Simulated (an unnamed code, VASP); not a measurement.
# InSe2: VASP beside the unnamed code

The input INCAR:

```
  ALGO = Normal
  EDIFF = 1E-6
  ENCUT = 520
  GGA = PS
  ISIF = 2
  ISMEAR = 0
  LASPH = True
  LCHARG = False
  LREAL = False
  LWAVE = False
  NBANDS = 34
  NELM = 60
  PREC = Accurate
  SIGMA = 0.15
```

The input KPOINTS:

```
k-points
0
Gamma
  12 12 6
```

File POSCAR:

```
InSe2
1.0
    3.8327851421      0.0000000000      0.0000000000
    0.0000000000      3.8327851421      0.0000000000
    0.0000000000      0.0000000000      9.3405132186
In Se
2 4
Direct
    0.0000000000      0.5000000000      0.7586451262
    0.5000000000      0.0000000000      0.3484153722
    0.0000000000      0.5000000000      0.3669879169
    0.5000000000      0.0000000000      0.6330120831
    0.0000000000      0.0000000000      0.0000000000
    0.5000000000      0.5000000000      0.0000000000
```

Input for the unnamed code:

```yaml
crystal:
  lattice:
    - [3.8327851421, 0.0, 0.0]
    - [0.0, 3.8327851421, 0.0]
    - [0.0, 0.0, 9.3405132186]
  atoms:
    - { symbol: In, position: [0.0, 0.5, 0.7586451262] }
    - { symbol: In, position: [0.5, 0.0, 0.3484153722] }
    - { symbol: Se, position: [0.0, 0.5, 0.3669879169] }
    - { symbol: Se, position: [0.5, 0.0, 0.6330120831] }
    - { symbol: Se, position: [0.0, 0.0, 0.0] }
    - { symbol: Se, position: [0.5, 0.5, 0.0] }
basis:
  ecutwfc: 420
kpoints:
  mp_grid: { grid: [12, 12, 6] }
hamiltonian:
  xc: pbesol
scf:
  occupations: { method: gaussian, width: 0.15 }
output:
  forces: true
  stress: true
  eigenvalues: true
```

Change from the starting cell: all In atoms moved -0.500 Å, as atom 1 towards its neighbour atom 3 (Se) at 3.158 Å.

Alike in both runs: task single point; functional PBEsol; k mesh 12 × 12 × 6; occupations gaussian, width 0.15 eV; no spin polarisation.

|  | VASP | unnamed code |
| --- | --- | --- |
| version | VASP 6.6.1 | unnamed code |
| potentials or method | VASP PAW PBE potentials, release 64 (In_d, Se) | scalar-relativistic, plane waves, PAW |
| plane-wave cutoff (eV) | 520 | 420 |
| valence electrons in the cell | 50 | 90 |

```tsv
	VASP	unnamed code	unnamed code less VASP
gap on the k mesh at the Fermi level (eV)	none	none	-
pressure (GPa)	2.0	1.9	-0.09
traceless stress, the component that is largest in VASP (GPa)	1.19	1.22	+0.027
rms of the force components (eV/Å)	0.409	0.405	-0.0032
```

VASP's potentials were made for PBE, not for PBEsol. Atom by atom the forces differ by 0.004 eV/Å (rms over components). A gap of «none» marks a metal or a gap that the smearing closes. VASP's potentials hold 50 valence electrons a cell and the unnamed code's 90, so a difference there can come from the potentials and not from the codes.

How long it took:

|  | VASP | unnamed code |
| --- | --- | --- |
| wall time | not given | 86 s |
| run on | 1 core | 1 thread |
| processor | Intel Xeon 8259CL | Arm Neoverse V1 |
| launch command | `mpirun -np 1 vasp_std > vasp.out` | `dft run input.yaml --threads 1 --pin off --max-ram 2560MiB --backend cpu --events-out ev --progress --plain --runs-dir out` |

Each time is that of a single run on a shared host, so it is rough. A time includes anything else that the run computed. The unnamed code was a development build. These times show the scale of the cost.
